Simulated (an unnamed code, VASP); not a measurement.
## Two plane-wave programs on Li4HgS3

```
Li Hg S
1.0
     3.52500    0.00000    0.00000
    -1.76250    3.05274    0.00000
     0.00000    0.00000   13.13580
Li Hg S
4 1 3
Cartesian
  0.0000 0.0000 0.0000
  1.7625 1.0176 5.1925
  0.0000 0.0000 7.3280
  1.7625 1.0176 10.2319
  0.0000 2.0352 2.9884
  1.7625 1.0176 1.4519
  0.0000 2.0352 8.7800
  0.0000 2.0352 11.6839
```

Alike in both runs: task relaxation of cell and atoms; functional PBE; k mesh 6 × 6 × 2; occupations gaussian, width 0.1 eV; no spin polarisation.

|  | VASP | unnamed code |
| --- | --- | --- |
| version | VASP 6.6.1 | unnamed code |
| potentials or method | VASP PAW PBE potentials, release 64 (Li_sv, Hg, S) | scalar-relativistic, plane waves, PAW |
| plane-wave cutoff (eV) | 600 | 420 |
| valence electrons in the cell | 42 | 50 |

The unnamed code gave:

```
gap on the k mesh at the Fermi level, each at its own relaxed structure (eV)  : 1.24
relaxed volume (Å³/atom)                                                      : 17.81
relaxed length of the cell vector where the two differ most in proportion (Å) : 10.298
```

Question: Estimate VASP's values.

Answer: gap on the k mesh at the Fermi level, each at its own relaxed structure (eV): 1.25; relaxed volume (Å³/atom): 17.94; relaxed length of the cell vector where the two differ most in proportion (Å): 10.355.

VASP's potentials hold 42 valence electrons a cell and the unnamed code's 50, so a difference there can come from the potentials and not from the codes.

Neither program's run includes spin-orbit coupling. Noted on VASP's run: the cutoff is under 1.25 times that of the potentials, so the pressure is a little rough.

Cost of the runs:

- unnamed code: 5.6 min of wall time on 1 thread of an Intel Xeon at 2.5 GHz (Skylake/Cascade Lake), started by `dft run input.yaml --threads 1 --pin off --max-ram 2560MiB --backend cpu --events-out ev --progress --plain --runs-dir out`.

Each time is that of a single run on a host shared with other jobs, which can slow it. The unnamed code's time covers its whole relaxation, of 28 steps. The unnamed code was a development build.
